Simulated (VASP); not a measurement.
# Mn (Fd-3m) in VASP: a series of runs

Mn is run at these levels: PBE; tasks: single point.

All numbers are computed with VASP 6.6.1; they aren't measurements. Logs are shortened: lines on timing, memory, paths and dates and some standing lists are left out, and cuts for length are marked.

## (1) The cell of the first run

The structure is cubic, space group Fd-3m (No. 227). Conventional cell: a = 5.017 Å, b = 5.017 Å, c = 5.017 Å, α = 90.00°, β = 90.00°, γ = 90.00°. Mn (site symmetry -43m) has 4 Mn at 2.17 Å within 2.9 Å.

This isn't the form of Mn at room conditions, which is a 58-atom cubic cell.

## (2) Single point, PBE

Contents of INCAR:

```
ALGO     = Normal         # electronic algorithm
EDIFF    = 1E-7           # SCF threshold, eV
ENCUT    = 520            # plane-wave cutoff, eV
GGA      = PE             # functional
ISIF     = 2              # what is computed and relaxed
ISMEAR   = -1             # smearing method
LASPH    = T              # aspherical terms in the spheres
LCHARG   = F              # write CHGCAR
LREAL    = F              # projectors in reciprocal space
LWAVE    = F              # write WAVECAR
NBANDS   = 20             # bands
NELM     = 80             # most SCF steps
PREC     = Accurate       # precision mode
SIGMA    = 0.06122561905347299 # smearing width, eV
```

Contents of KPOINTS:

```
k-points
0
Gamma
  19 19 19
```

Contents of POSCAR:

```
Mn
1.0
    0.0000000000      2.5085941875      2.5085941875
    2.5085941875      0.0000000000      2.5085941875
    2.5085941875      2.5085941875      0.0000000000
Mn
2
Direct
    0.0000000000      0.0000000000      0.0000000000
    0.2500000000      0.2500000000      0.2500000000
```

Potentials or basis: VASP PAW PBE potentials, release 64 (Mn_pv).

The run is started by

```sh
> cat potpaw_PBE.64/Mn_pv/POTCAR > POTCAR
> mpirun -np 1 vasp_std > vasp.out
```

OUTCAR:

```text
EDIFF = 1E-7
   ENCUT = 520
   GGA = PE
   ISIF = 2
   ISMEAR = -1
   LASPH = T
   LREAL = F
   NELM = 80
   PREC = Accurate

 ion  position               nearest neighbor table
   1  0.000  0.000  0.000-   2 2.17   2 2.17   2 2.17   2 2.17
   2  0.250  0.250  0.250-   1 2.17   1 2.17   1 2.17   1 2.17

  LATTYP: Found a face centered cubic cell.
 ALAT       =     5.0171883750

  Lattice vectors:

 A1 = (   0.0000000000,   2.5085941875,   2.5085941875)
 A2 = (   2.5085941875,   0.0000000000,   2.5085941875)
 A3 = (   2.5085941875,   2.5085941875,   0.0000000000)

Analysis of symmetry for initial positions (statically):
=====================================================================
 Subroutine PRICEL returns:
 Original cell was already a primitive cell.

 Routine SETGRP: Setting up the symmetry group for a
 face centered cubic supercell.

 Subroutine GETGRP returns: Found 48 space group operations
 (whereof 24 operations were pure point group operations)
 out of a pool of 48 trial point group operations.

The static configuration has the point symmetry T_d .
 The point group associated with its full space group is O_h .

Analysis of symmetry for dynamics (positions and initial velocities):
=====================================================================
 Subroutine PRICEL returns:
 Original cell was already a primitive cell.

 Routine SETGRP: Setting up the symmetry group for a
 face centered cubic supercell.

 Subroutine GETGRP returns: Found 48 space group operations
 (whereof 24 operations were pure point group operations)
 out of a pool of 48 trial point group operations.

The dynamic configuration has the point symmetry T_d .
 The point group associated with its full space group is O_h .

 Subroutine INISYM returns: Found 48 space group operations
 (whereof 24 operations are pure point group operations),
 and found     1 'primitive' translations

----------------------------------------------------------------------------------------

                                     Primitive cell

  volume of cell :      31.5734

  direct lattice vectors                    reciprocal lattice vectors
     0.000000000  2.508594187  2.508594187    -0.199314820  0.199314820  0.199314820
     2.508594187  0.000000000  2.508594187     0.199314820 -0.199314820  0.199314820
     2.508594187  2.508594187  0.000000000     0.199314820  0.199314820 -0.199314820

[... 78 lines left out ...]
   LNONCOLLINEAR =      F non collinear calculations
   LSORBIT =      F    spin-orbit coupling
   LASPH  =      T    aspherical Exc in radial PAW
   ENCUT  =  520.0 eV  38.22 Ry    6.18 a.u.   6.60  6.60  6.60*2*pi/ulx,y,z
   NELM   =     80;   NELMIN=  2; NELMDL= -5     # of ELM steps
   EDIFF  = 0.1E-06   stopping-criterion for ELM
   LREAL  =      F    real-space projection
   EDIFFG = 0.1E-05   stopping-criterion for IOM
   NSW    =      0    number of steps for IOM
   IBRION =     -1    ionic relax: 0-MD 1-quasi-New 2-CG
   NFREE  =      0    steps in history (QN), initial steepest desc. (CG)
   ISIF   =      2    stress and relaxation
   ISYM   =      2    0-nonsym 1-usesym 2-fastsym
   POTIM  = 0.5000    time-step for ionic-motion
   TEBEG  =    0.0;   TEEND  =   0.0 temperature during run
   PSTRESS=    0.0 pullay stress
   NELECT =      26.0000    total number of electrons
   NUPDOWN=      -1.0000    fix difference up-down
   EMIN   =  10.00;   EMAX   =-10.00  energy-range for DOS
   EFERMI =   0.00;   METHOD = LEGACY
   ISMEAR =    -1;   SIGMA  =   0.06  broadening in eV -4-tet -1-fermi 0-gaus
   EFERMI_NEDOS =   21; number of points for ismear=-14 and -15
   IALGO  =     38    algorithm
   IMIX   =      4    mixing-type and parameters
     AMIX     =   0.40;   BMIX     =  1.00
     AMIX_MAG =   1.60;   BMIX_MAG =  1.00
  volume/ion in A,a.u.               =      15.79       106.53
  Fermi-wavevector in a.u.,A,eV,Ry     =   1.534472  2.899731 32.036322  2.354603
  Thomas-Fermi vector in A             =   2.641395
   LORBIT       =      0    0 simple, 1 ext, 2 COOP (PROOUT), +10 PAW based schemes
   GGA     = PE    functional components
   LHFCALC =     F    Hartree Fock is set to
   AEXX    =    0.0000 exact exchange contribution
   IVDW    =     0    specifies the selected vdW correction
   LEPSILON=     F    determine dielectric tensor
   LRPA    =     F    only Hartree local field effects (RPA)
 non-spin polarized calculation
  energy-cutoff  :      520.00
  volume of cell :       31.57
 maximum number of plane-waves:       877
   NGX = 13   NGY = 13   NGZ = 13

 number of electron      26.0000006 magnetization

 Free energy of the ion-electron system (eV)
  ---------------------------------------------------
  ext. energy  EPLUGINS =         0.00000000
  ---------------------------------------------------
  free energy    TOTEN  =       -15.17315137 eV

  energy without entropy =      -15.15211699  energy(sigma->0) =      -15.16263418

 E-fermi :   5.6405     XC(G=0): -11.4885

 val. band max:        5.6344659105   @ k =  -0.3158   0.3158   0.0000
 cond. band min:       5.6416206176   @ k =  -0.1579   0.0526   0.0000
 fundamental gap:      0.0071547071
 Fermi energy:         5.6405183338

 k-point     1 :       0.0000    0.0000    0.0000
  band No.  band energies     occupation
      1     -42.2111      2.00000
      2     -42.2111      2.00000
      3     -42.2111      2.00000
      4     -41.5681      2.00000
      5     -41.5681      2.00000
      6     -41.5681      2.00000
[... 541 lines left out ...]
     19      16.2294      0.00000
     20      17.8765      0.00000

 [... further k-points ...]

------------------------ aborting loop because EDIFF is reached ----------------------------------------

  FORCE on cell =-STRESS in cart. coord.  units (eV):
  Direction    XX          YY          ZZ          XY          YZ          ZX
  --------------------------------------------------------------------------------------
  -------------------------------------------------------------------------------------
  Total       -0.9629296     -0.9629296     -0.9629296      0.0000000     -0.0000000     -0.0000000
  in kB      -48.8634221    -48.8634221    -48.8634221      0.0000000     -0.0000000     -0.0000000
  external PRESSURE =     -48.8634221 kB  Pullay stress =       0.0000000 kB

 VOLUME and BASIS-vectors are now :
 -----------------------------------------------------------------------------
  energy-cutoff  :      520.00
  volume of cell :       31.57
      direct lattice vectors                 reciprocal lattice vectors
     0.000000000  2.508594187  2.508594187    -0.199314820  0.199314820  0.199314820
     2.508594187  0.000000000  2.508594187     0.199314820 -0.199314820  0.199314820
     2.508594187  2.508594187  0.000000000     0.199314820  0.199314820 -0.199314820

 POSITION                                       TOTAL-FORCE (eV/Angst)
 -----------------------------------------------------------------------------------
      0.00000      0.00000      0.00000         0.000000     -0.000000     -0.000000
      1.25430      1.25430      1.25430        -0.000000      0.000000      0.000000
 -----------------------------------------------------------------------------------
    total drift:                                0.000000      0.000000      0.000000

  FREE ENERGIE OF THE ION-ELECTRON SYSTEM (eV)
  ---------------------------------------------------
  free  energy   TOTEN  =       -15.1731513650 eV

  energy  without entropy=      -15.1521169923  energy(sigma->0) =      -15.16263418
```

OSZICAR:

```text
N       E                     dE             d eps       ncg     rms          rms(c)
DAV:   1     0.267837610401E+03    0.26784E+03   -0.15878E+04  8840   0.166E+03
DAV:   2    -0.619654510543E+01   -0.27403E+03   -0.26588E+03  8860   0.450E+02
DAV:   3    -0.166015629016E+02   -0.10405E+02   -0.10295E+02  9340   0.107E+02
DAV:   4    -0.167426325649E+02   -0.14107E+00   -0.14105E+00  9172   0.121E+01
DAV:   5    -0.167462029214E+02   -0.35704E-02   -0.35703E-02  9324   0.195E+00    0.122E+01
DAV:   6    -0.153408628756E+02    0.14053E+01   -0.11286E+01  9224   0.377E+01    0.308E+00
DAV:   7    -0.151819114201E+02    0.15895E+00   -0.91159E-01  9112   0.110E+01    0.156E+00
DAV:   8    -0.151731553419E+02    0.87561E-02   -0.18307E-02  9252   0.178E+00    0.172E-01
DAV:   9    -0.151731635603E+02   -0.82184E-05   -0.20544E-03  9204   0.512E-01    0.423E-02
DAV:  10    -0.151731474071E+02    0.16153E-04   -0.38705E-05  9108   0.714E-02    0.106E-02
DAV:  11    -0.151731502678E+02   -0.28607E-05   -0.21521E-06  9384   0.172E-02    0.186E-03
DAV:  12    -0.151731511454E+02   -0.87760E-06   -0.11926E-07  5752   0.430E-03    0.378E-04
DAV:  13    -0.151731513533E+02   -0.20790E-06   -0.15081E-08  4648   0.141E-03    0.817E-05
DAV:  14    -0.151731513650E+02   -0.11729E-07   -0.39685E-09  4524   0.801E-04
   1 F= -.15173151E+02 E0= -.15162634E+02  d E =-.210344E-01
```

stdout:

```text
POSCAR found type information on POSCAR Mn
 POSCAR found :  1 types and       2 ions
 scaLAPACK will be used
 LDA part: xc-table for (Slater+PW92), standard interpolation
 POSCAR, INCAR and KPOINTS ok, starting setup
 FFT: planning ... GRIDC
 FFT: planning ... GRID_SOFT
 FFT: planning ... GRID
 WAVECAR not read
 entering main loop
```

Wall time 1.7 min (1 thread of AMD EPYC 7R13, shared host); peak memory 0.21 GiB.

Results:

```
Free energy            : -15.1732 eV
Pressure               : -4.9 GPa
Band gap on the k mesh : zero (bands 13 and 14 overlap by 0.61 eV)
```

Caveat: the cell stands under tension; the run has no spin polarisation.

## (3) Single point, PBE

This run uses another cell than the first one, of 16.09 Å³/atom.

Contents of INCAR:

```
PREC = Accurate ; ENCUT = 520
EDIFF = 1E-6 ; ISMEAR = -1
SIGMA = 0.06122561905347299 ; LREAL = F
LASPH = T ; NELM = 80
ALGO = Normal ; ISIF = 2
LWAVE = F ; LCHARG = F
GGA = PE ; NBANDS = 20
```

Contents of KPOINTS:

```
Automatic mesh
0
Gamma
  19 19 19
```

Contents of POSCAR:

```
Mn
1.0
    0.0000000000      2.5245729252      2.5245729252
    2.5245729252      0.0000000000      2.5245729252
    2.5245729252      2.5245729252      0.0000000000
Mn
2
Direct
    0.0000000000      0.0000000000      0.0000000000
    0.2500000000      0.2500000000      0.2500000000
```

Potentials or basis: VASP PAW PBE potentials, release 64 (Mn_pv).

The run is started by

```sh
> cat potpaw_PBE.64/Mn_pv/POTCAR > POTCAR
> mpirun -np 1 vasp_std > vasp.out
```

It took 88 s on 1 thread of AMD EPYC 7R13, shared host; peak memory 0.21 GiB.

The run converged. Its results:

```
Free energy            : -15.1504 eV
Pressure               : -7.2 GPa
Band gap on the k mesh : zero (bands 13 and 14 overlap by 0.60 eV)
```

Levels at points of the mesh, in eV from the Fermi level:
```csv
k point,band 11,band 12,band 13,band 14,band 15,band 16
"(0.00, 0.00, 0.00)",-1.59,-1.59,0.40,0.40,0.40,2.08
```

Caveat: the cell stands under tension; the run has no spin polarisation. Spin polarisation is off, so any magnetic state and its effect on volume and gap are missing.

## (4) Single point, PBE

This run uses another cell than the first one, of 14.57 Å³/atom.

Contents of INCAR:

```
SYSTEM = Mn
ALGO     = Normal         ! electronic algorithm
EDIFF    = 1E-7           ! SCF threshold, eV
ENCUT    = 520            ! plane-wave cutoff, eV
GGA      = PE             ! functional
ISIF     = 2              ! what is computed and relaxed
ISMEAR   = -1             ! smearing method
LASPH    = .True.         ! aspherical terms in the spheres
LCHARG   = .True.         ! write CHGCAR
LELF     = .True.         ! ELF
LREAL    = .False.        ! projectors in reciprocal space
LVHAR    = .True.       
LWAVE    = .False.        ! write WAVECAR
NBANDS   = 20             ! bands
NELM     = 100            ! most SCF steps
PREC     = Accurate       ! precision mode
SIGMA    = 0.06122561905347299 ! smearing width, eV
```

Contents of KPOINTS:

```
k-points
0
Gamma
  38 38 38
  0 0 0
```

Contents of POSCAR:

```
Mn
1.0
    0.0000000000      2.4425476391      2.4425476391
    2.4425476391      0.0000000000      2.4425476391
    2.4425476391      2.4425476391      0.0000000000
Mn
2
Direct
    0.0000000000      0.0000000000      0.0000000000
    0.2500000000      0.2500000000      0.2500000000
```

Potentials or basis: VASP PAW PBE potentials, release 64 (Mn_pv).

The run is started by

```sh
> cat potpaw_PBE.64/Mn_pv/POTCAR > POTCAR
> mpirun -np 1 vasp_std > vasp.out
```

OUTCAR:

```text
SYSTEM = Mn
   EDIFF = 1E-7
   ENCUT = 520
   GGA = PE
   ISIF = 2
   ISMEAR = -1
   LASPH = .True.
   LREAL = .False.
   NELM = 100
   PREC = Accurate

 ion  position               nearest neighbor table
   1  0.000  0.000  0.000-   2 2.12   2 2.12   2 2.12   2 2.12
   2  0.250  0.250  0.250-   1 2.12   1 2.12   1 2.12   1 2.12

  LATTYP: Found a face centered cubic cell.
 ALAT       =     4.8850952782

  Lattice vectors:

 A1 = (   0.0000000000,   2.4425476391,   2.4425476391)
 A2 = (   2.4425476391,   0.0000000000,   2.4425476391)
 A3 = (   2.4425476391,   2.4425476391,   0.0000000000)

Analysis of symmetry for initial positions (statically):
=====================================================================
 Subroutine PRICEL returns:
 Original cell was already a primitive cell.

 Routine SETGRP: Setting up the symmetry group for a
 face centered cubic supercell.

 Subroutine GETGRP returns: Found 48 space group operations
 (whereof 24 operations were pure point group operations)
 out of a pool of 48 trial point group operations.

The static configuration has the point symmetry T_d .
 The point group associated with its full space group is O_h .

[... 157 lines left out ...]
  free energy    TOTEN  =       -15.16195496 eV

  energy without entropy =      -15.14167382  energy(sigma->0) =      -15.15181439

 E-fermi :   6.4830     XC(G=0): -11.9077

 val. band max:        6.4827198469   @ k =  -0.3947   0.4474   0.0526
 cond. band min:       6.4845510124   @ k =  -0.3947   0.2368   0.0000
 fundamental gap:      0.0018311656
 Fermi energy:         6.4830441322

 k-point     1 :       0.0000    0.0000    0.0000
  band No.  band energies     occupation
      1     -41.4502      2.00000
      2     -41.4502      2.00000
      3     -41.4502      2.00000
      4     -40.6543      2.00000
      5     -40.6543      2.00000
      6     -40.6543      2.00000
[... 541 lines left out ...]
     19      20.0331      0.00000
     20      20.6704      0.00000

 [... further k-points ...]

------------------------ aborting loop because EDIFF is reached ----------------------------------------

  FORCE on cell =-STRESS in cart. coord.  units (eV):
  Direction    XX          YY          ZZ          XY          YZ          ZX
  --------------------------------------------------------------------------------------
  -------------------------------------------------------------------------------------
  Total        1.2894783      1.2894783      1.2894783     -0.0000000     -0.0000000      0.0000000
  in kB       70.8868197     70.8868197     70.8868197     -0.0000000     -0.0000000      0.0000000
  external PRESSURE =      70.8868197 kB  Pullay stress =       0.0000000 kB

 VOLUME and BASIS-vectors are now :
 -----------------------------------------------------------------------------
  energy-cutoff  :      520.00
  volume of cell :       29.14
      direct lattice vectors                 reciprocal lattice vectors
     0.000000000  2.442547639  2.442547639    -0.204704298  0.204704298  0.204704298
     2.442547639  0.000000000  2.442547639     0.204704298 -0.204704298  0.204704298
     2.442547639  2.442547639  0.000000000     0.204704298  0.204704298 -0.204704298

 POSITION                                       TOTAL-FORCE (eV/Angst)
 -----------------------------------------------------------------------------------
      0.00000      0.00000      0.00000         0.000000      0.000000      0.000000
      1.22127      1.22127      1.22127        -0.000000     -0.000000     -0.000000
 -----------------------------------------------------------------------------------
    total drift:                                0.000000      0.000000      0.000000

  FREE ENERGIE OF THE ION-ELECTRON SYSTEM (eV)
  ---------------------------------------------------
  free  energy   TOTEN  =       -15.1619549610 eV

  energy  without entropy=      -15.1416738205  energy(sigma->0) =      -15.15181439
```

stdout:

```text
POSCAR found type information on POSCAR Mn
 POSCAR found :  1 types and       2 ions
 scaLAPACK will be used
 LDA part: xc-table for (Slater+PW92), standard interpolation
 POSCAR, INCAR and KPOINTS ok, starting setup
 FFT: planning ... GRIDC
 FFT: planning ... GRID_SOFT
 FFT: planning ... GRID
 WAVECAR not read
 entering main loop
```

Run time: 6.7 min. Hardware: 1 thread of Intel Xeon Platinum 8559C (Emerald Rapids), shared host; peak memory 0.71 GiB.

What came out:

```yaml
Free_energy: -15.1620 eV
Pressure: 7.1 GPa
Band_gap_on_the_k_mesh: zero (bands 13 and 14 overlap by 0.71 eV)
```

Caveat: the cell stands under pressure; the run has no spin polarisation.

## (5) The runs side by side

| cell | k mesh | gap on the mesh (eV) | pressure (GPa) |
| --- | --- | --- | --- |
| a = 3.548 Å, angles 60.0°, 2 atoms | 19 × 19 × 19 | none | -4.9 |
| a = 3.570 Å, angles 60.0°, 2 atoms | 19 × 19 × 19 | none | -7.2 |
| a = 3.454 Å, angles 60.0°, 2 atoms | 38 × 38 × 38 | none | 7.1 |

Alike in all rows: task single point; level PBE; potentials or basis VASP PAW PBE potentials, release 64 (Mn_pv); no spin polarisation; cutoff (eV) 520; smearing fermi-dirac 0.0612256 eV.

Caveats: the run has no spin polarisation; the cell stands under tension (at least some runs); the cell stands under pressure (at least some runs).

Absolute energies hang on the potentials; compare differences alone.
